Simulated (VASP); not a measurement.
# ReP in VASP: notebook

Runs on ReP. Level: r2SCAN. Tasks: single point.

All numbers are computed with VASP 6.6.1; they aren't measurements. Logs are shortened: lines on timing, memory, paths and dates and some standing lists are left out, and cuts for length are marked.

## Step 1: The cell of the first run

The structure is orthorhombic, space group Immm (No. 71). Conventional cell: a = 3.407 Å, b = 3.511 Å, c = 4.892 Å, α = 90.00°, β = 90.00°, γ = 90.00°. Re (site symmetry mmm) has 6 P at 2.45 Å within 3.2 Å. P (site symmetry mmm) has 6 Re at 2.45 Å within 3.2 Å.

## Step 2: Single point, r2SCAN

Contents of POSCAR:

```
ReP
1.0
    0.0366877647      2.4458509780      2.4458509780
    2.4825387427      0.0000000000      2.4825387427
    2.4458509780      2.4458509780      0.0366877647
Re P
1 1
Direct
    0.5000000000      0.5000000000      0.5000000000
    0.0000000000      0.0000000000      0.0000000000
```

Contents of INCAR.step1:

```
ALGO = Normal
EDIFF = 1E-4
ENCUT = 520
GGA = PE
ISMEAR = 0
LASPH = T
LCHARG = F
LREAL = F
LWAVE = T
NBANDS = 13
NELM = 80
PREC = Accurate
SIGMA = 0.05
```

Contents of INCAR.step2:

```
ALGO = Normal
EDIFF = 1E-6
ENCUT = 520
ISIF = 2
ISMEAR = 0
ISTART = 1
LASPH = T
LCHARG = F
LMIXTAU = T
LREAL = F
LWAVE = F
METAGGA = R2SCAN
NBANDS = 13
NELM = 80
PREC = Accurate
SIGMA = 0.05
```

Contents of KPOINTS:

```
k-points
0
Gamma
  12 12 12
```

Potentials or basis: VASP PAW PBE potentials, release 64 (Re, P).

Command:

```sh
> cat potpaw_PBE.64/Re/POTCAR potpaw_PBE.64/P/POTCAR > POTCAR
> cp INCAR.step1 INCAR
> mpirun -np 1 vasp_std > vasp.out
> cp INCAR.step2 INCAR
> mpirun -np 1 vasp_std > vasp.out
```

OUTCAR:

```text
EDIFF = 1E-6
   ENCUT = 520
   ISIF = 2
   ISMEAR = 0
   ISTART = 1
   LASPH = T
   LREAL = F
   METAGGA = R2SCAN
   NELM = 80
   PREC = Accurate

 ion  position               nearest neighbor table
   1  0.500  0.500  0.500-   2 2.45   2 2.45   2 2.45   2 2.45   2 2.45   2 2.45
   2  0.000  0.000  0.000-   1 2.45   1 2.45   1 2.45   1 2.45   1 2.45   1 2.45

  LATTYP: Found a body centered orthorhombic cell.
 ALAT       =     3.4070712902
 B/A-ratio  =     1.0304568528
 C/A-ratio  =     1.4357498095

  Lattice vectors:

 A1 = (   0.0366877647,  -2.4458509780,   2.4458509780)
 A2 = (  -0.0366877647,  -2.4458509780,  -2.4458509780)
 A3 = (   2.4458509780,   2.4458509780,   0.0366877647)

Analysis of symmetry for initial positions (statically):
=====================================================================
 Subroutine PRICEL returns:
 Original cell was already a primitive cell.

 Routine SETGRP: Setting up the symmetry group for a
 body centered orthorhombic supercell.

 Subroutine GETGRP returns: Found  8 space group operations
 (whereof  8 operations were pure point group operations)
 out of a pool of  8 trial point group operations.

The static configuration has the point symmetry D_2h.

Analysis of symmetry for dynamics (positions and initial velocities):
=====================================================================
 Subroutine PRICEL returns:
 Original cell was already a primitive cell.

 Routine SETGRP: Setting up the symmetry group for a
 body centered orthorhombic supercell.

 Subroutine GETGRP returns: Found  8 space group operations
 (whereof  8 operations were pure point group operations)
 out of a pool of  8 trial point group operations.

The dynamic configuration has the point symmetry D_2h.

 Subroutine INISYM returns: Found  8 space group operations
 (whereof  8 operations are pure point group operations),
 and found     1 'primitive' translations

----------------------------------------------------------------------------------------

                                     Primitive cell

  volume of cell :      29.2565

  direct lattice vectors                    reciprocal lattice vectors
     0.036687765  2.445850978  2.445850978    -0.207540941  0.204427827  0.207540941
     2.482538743  0.000000000  2.482538743     0.201406726 -0.204427827  0.201406726
     2.445850978  2.445850978  0.036687765     0.207540941  0.204427827 -0.207540941

  length of vectors
     3.459150185  3.510839959  3.459150185     0.357683129  0.350599593  0.357683129

  position of ions in fractional coordinates (direct lattice)
     0.500000000  0.500000000  0.500000000
     0.000000000  0.000000000  0.000000000

  ion indices of the primitive-cell ions
   primitive index   ion index
                 1           1
                 2           2

----------------------------------------------------------------------------------------

 KPOINTS: k-points

Automatic generation of k-mesh.
 Grid dimensions read from file:
 generate k-points for:   12   12   12

 Generating k-lattice:

  Cartesian coordinates                     Fractional coordinates (reciprocal lattice)
    -0.017295078  0.017035652  0.017295078     0.083333333  0.000000000 -0.000000000
     0.016783894 -0.017035652  0.016783894     0.000000000  0.083333333  0.000000000
     0.017295078  0.017035652 -0.017295078     0.000000000  0.000000000  0.083333333

  Length of vectors
     0.029806927  0.029216633  0.029806927

  Shift w.r.t. Gamma in fractional coordinates (k-lattice)
     0.000000000  0.000000000  0.000000000

 Subroutine IBZKPT returns following result:
 ===========================================

 Found    280 irreducible k-points:

 Following reciprocal coordinates:
            Coordinates               Weight
  0.000000  0.000000  0.000000      1.000000
  0.083333  0.000000 -0.000000      4.000000
  0.166667  0.000000  0.000000      4.000000
  0.250000  0.000000 -0.000000      4.000000
  0.333333  0.000000  0.000000      4.000000
  0.416667  0.000000 -0.000000      4.000000
[... 16 lines left out ...]
  0.250000  0.166667 -0.000000      8.000000
  0.333333  0.166667  0.000000      8.000000
 [... further k-points ...]
   k-points           NKPTS =    280   k-points in BZ     NKDIM =    280   number of bands    NBANDS=     13
   number of dos      NEDOS =    301   number of ions     NIONS =      2
   total plane-waves  NPLWV =  21952
   dimension x,y,z NGX =    28 NGY =   28 NGZ =   28
   dimension x,y,z NGXF=    56 NGYF=   56 NGZF=   56
   ions per type =               1   1
   NGX,Y,Z   is equivalent  to a cutoff of  13.46, 13.26, 13.46 a.u.
   NGXF,Y,Z  is equivalent  to a cutoff of  26.91, 26.52, 26.91 a.u.
 SYSTEM =  unknown system
   PREC   = accura    normal or accurate (medium, high low for compatibility)
   ISTART =      1    job   : 0-new  1-cont  2-samecut
   ICHARG =      0    charge: 1-file 2-atom 10-const
   ISPIN  =      1    spin polarized calculation?
   LNONCOLLINEAR =      F non collinear calculations
   LSORBIT =      F    spin-orbit coupling
   LASPH  =      T    aspherical Exc in radial PAW
   ENCUT  =  520.0 eV  38.22 Ry    6.18 a.u.   6.43  6.53  6.43*2*pi/ulx,y,z
   NELM   =     80;   NELMIN=  2; NELMDL=  0     # of ELM steps
   EDIFF  = 0.1E-05   stopping-criterion for ELM
   LREAL  =      F    real-space projection
   EDIFFG = 0.1E-04   stopping-criterion for IOM
   NSW    =      0    number of steps for IOM
   IBRION =     -1    ionic relax: 0-MD 1-quasi-New 2-CG
   NFREE  =      0    steps in history (QN), initial steepest desc. (CG)
   ISIF   =      2    stress and relaxation
   ISYM   =      2    0-nonsym 1-usesym 2-fastsym
   POTIM  = 0.5000    time-step for ionic-motion
   TEBEG  =    0.0;   TEEND  =   0.0 temperature during run
   PSTRESS=    0.0 pullay stress
   NELECT =      12.0000    total number of electrons
   NUPDOWN=      -1.0000    fix difference up-down
   EMIN   =  10.00;   EMAX   =-10.00  energy-range for DOS
   EFERMI =   0.00;   METHOD = LEGACY
   ISMEAR =     0;   SIGMA  =   0.05  broadening in eV -4-tet -1-fermi 0-gaus
   EFERMI_NEDOS =   21; number of points for ismear=-14 and -15
   IALGO  =     38    algorithm
   IMIX   =      4    mixing-type and parameters
     AMIX     =   0.40;   BMIX     =  1.00
     AMIX_MAG =   1.60;   BMIX_MAG =  1.00
  volume/ion in A,a.u.               =      14.63        98.72
  Fermi-wavevector in a.u.,A,eV,Ry     =   1.216357  2.298582 20.130161  1.479525
  Thomas-Fermi vector in A             =   2.351714
   LORBIT       =      0    0 simple, 1 ext, 2 COOP (PROOUT), +10 PAW based schemes
   METAGGA = R2SCAN    functional components
   LHFCALC =     F    Hartree Fock is set to
   AEXX    =    0.0000 exact exchange contribution
   IVDW    =     0    specifies the selected vdW correction
   LEPSILON=     F    determine dielectric tensor
   LRPA    =     F    only Hartree local field effects (RPA)
 non-spin polarized calculation
 Gauss-broadening in eV      SIGMA  =   0.05
  energy-cutoff  :      520.00
  volume of cell :       29.26
 maximum number of plane-waves:       803
 NGX is ok and might be reduce to    28

 number of electron      12.0000000 magnetization

 Free energy of the ion-electron system (eV)
  ---------------------------------------------------
  ext. energy  EPLUGINS =         0.00000000
  ---------------------------------------------------
  free energy    TOTEN  =       -60.12314498 eV

  energy without entropy =      -60.12043330  energy(sigma->0) =      -60.12178914

 E-fermi :   9.1442     XC(G=0): -13.3385

 val. band max:        9.1418374847   @ k =  -0.0833   0.2500  -0.0000
 cond. band min:       9.1457378623   @ k =  -0.4167  -0.1667   0.1667
 fundamental gap:      0.0039003775
 Fermi energy:         9.1442188162

 k-point     1 :       0.0000    0.0000    0.0000
  band No.  band energies     occupation
      1      -6.3206      2.00000
      2       5.9728      2.00000
      3       6.0955      2.00000
      4       6.2497      2.00000
      5       6.5297      2.00000
      6       6.5404      2.00000
      7       8.6029      2.00000
      8       8.7589      2.00000
      9       8.9514      2.00000
     10      16.2023      0.00000
     11      19.0592      0.00000
     12      23.2013      0.00000
     13      23.2390      0.00000

 k-point     2 :       0.0833    0.0000   -0.0000
  band No.  band energies     occupation
      1      -6.1730      2.00000
      2       5.7719      2.00000
      3       5.8060      2.00000
      4       5.9216      2.00000
      5       6.2639      2.00000
      6       6.3339      2.00000
      7       8.7799      2.00000
      8       9.3932      0.00000
      9       9.5697      0.00000
     10      16.7185      0.00000
     11      19.2505      0.00000
     12      22.6681      0.00000
     13      22.7772      0.00000

 k-point     3 :       0.1667    0.0000    0.0000
  band No.  band energies     occupation
      1      -5.7394      2.00000
      2       4.7772      2.00000
      3       4.8863      2.00000
      4       5.0302      2.00000
      5       6.5890      2.00000
      6       6.7053      2.00000
      7       8.6824      2.00000
      8      10.8671      0.00000
      9      10.9880      0.00000
     10      17.6888      0.00000
     11      19.3036      0.00000
     12      21.5262      0.00000
     13      21.7576      0.00000
[... 305 lines left out ...]
 k-point    23 :       0.2500    0.1667   -0.0000
  band No.  band energies     occupation
      1      -5.1402      2.00000
      2       3.0240      2.00000
      3       4.8739      2.00000
      4       5.3278      2.00000
      5       6.0420      2.00000
      6       7.2384      2.00000
      7       9.8247      0.00000
      8      10.5272      0.00000
      9      12.1253      0.00000
     10      18.2957      0.00000
     11      19.2365      0.00000
     12      20.2044      0.00000
     13      20.3940      0.00000

 k-point    24 :       0.3333    0.1667    0.0000
  band No.  band energies     occupation
      1      -4.4838      2.00000
      2       2.3016      2.00000
      3       4.0189      2.00000
      4       4.6130      2.00000
      5       6.5511      2.00000
      6       8.0294      2.00000
      7       9.7271      0.00000
      8      11.3716      0.00000
      9      13.6729      0.00000
     10      16.2609      0.00000
     11      18.2260      0.00000
     12      19.5498      0.00000
     13      20.9941      0.00000

 [... further k-points ...]

------------------------ aborting loop because EDIFF is reached ----------------------------------------

  FORCE on cell =-STRESS in cart. coord.  units (eV):
  Direction    XX          YY          ZZ          XY          YZ          ZX
  --------------------------------------------------------------------------------------
  -------------------------------------------------------------------------------------
  Total        0.2069237      0.1562478      0.2069237      0.0000000      0.0000000      0.6475925
  in kB       11.3317905      8.5566173     11.3317905      0.0000000      0.0000000     35.4641956
  external PRESSURE =      10.4067328 kB  Pullay stress =       0.0000000 kB

 VOLUME and BASIS-vectors are now :
 -----------------------------------------------------------------------------
  energy-cutoff  :      520.00
  volume of cell :       29.26
      direct lattice vectors                 reciprocal lattice vectors
     0.036687765  2.445850978  2.445850978    -0.207540941  0.204427827  0.207540941
     2.482538743  0.000000000  2.482538743     0.201406726 -0.204427827  0.201406726
     2.445850978  2.445850978  0.036687765     0.207540941  0.204427827 -0.207540941

 POSITION                                       TOTAL-FORCE (eV/Angst)
 -----------------------------------------------------------------------------------
      2.48254      2.44585      2.48254        -0.000000      0.000000     -0.000000
      0.00000      0.00000      0.00000         0.000000     -0.000000      0.000000
 -----------------------------------------------------------------------------------
    total drift:                                0.000000      0.000000      0.000000

  FREE ENERGIE OF THE ION-ELECTRON SYSTEM (eV)
  ---------------------------------------------------
  free  energy   TOTEN  =       -60.1231449794 eV

  energy  without entropy=      -60.1204333049  energy(sigma->0) =      -60.12178914
```

It took 6.6 min on 1 thread of AMD EPYC 7R13 (Zen 3), shared host; peak memory 0.23 GiB.

Results:

| Item | Value |
| --- | --- |
| Free energy | -60.1231 eV |
| Pressure | 1.0 GPa |
| Band gap on the k mesh | zero (bands 6 and 7 overlap by 0.87 eV) |

Levels at points of the mesh, in eV from the Fermi level:
| k point | band 2 | band 3 | band 4 | band 5 | band 6 | band 7 | band 8 | band 9 | band 10 | band 11 |
| --- | --- | --- | --- | --- | --- | --- | --- | --- | --- | --- |
| (0.00, 0.00, 0.00) | -3.17 | -3.05 | -2.89 | -2.61 | -2.60 | -0.54 | -0.39 | -0.19 | 7.06 | 9.91 |
| (0.50, 0.00, 0.00) | -9.15 | -6.17 | -5.99 | -0.27 | -0.13 | 0.78 | 3.65 | 6.32 | 6.60 | 7.73 |
| (0.00, 0.50, 0.00) | -9.21 | -6.02 | -5.80 | -0.40 | -0.20 | 0.64 | 3.88 | 6.51 | 6.79 | 7.62 |
| (0.50, 0.50, 0.00) | -6.27 | -5.00 | -2.75 | -2.75 | -1.44 | 0.34 | 0.55 | 0.85 | 4.89 | 12.17 |
| (0.50, 0.00, 0.50) | -6.28 | -5.00 | -2.99 | -2.50 | -1.41 | 0.53 | 0.57 | 0.61 | 4.89 | 12.16 |

Caveat: the PAW data sets were made with another functional, which shifts forces and pressure a little; spin-orbit coupling is left out, which moves the levels of the heavy elements.

[end of part 1 of 2]
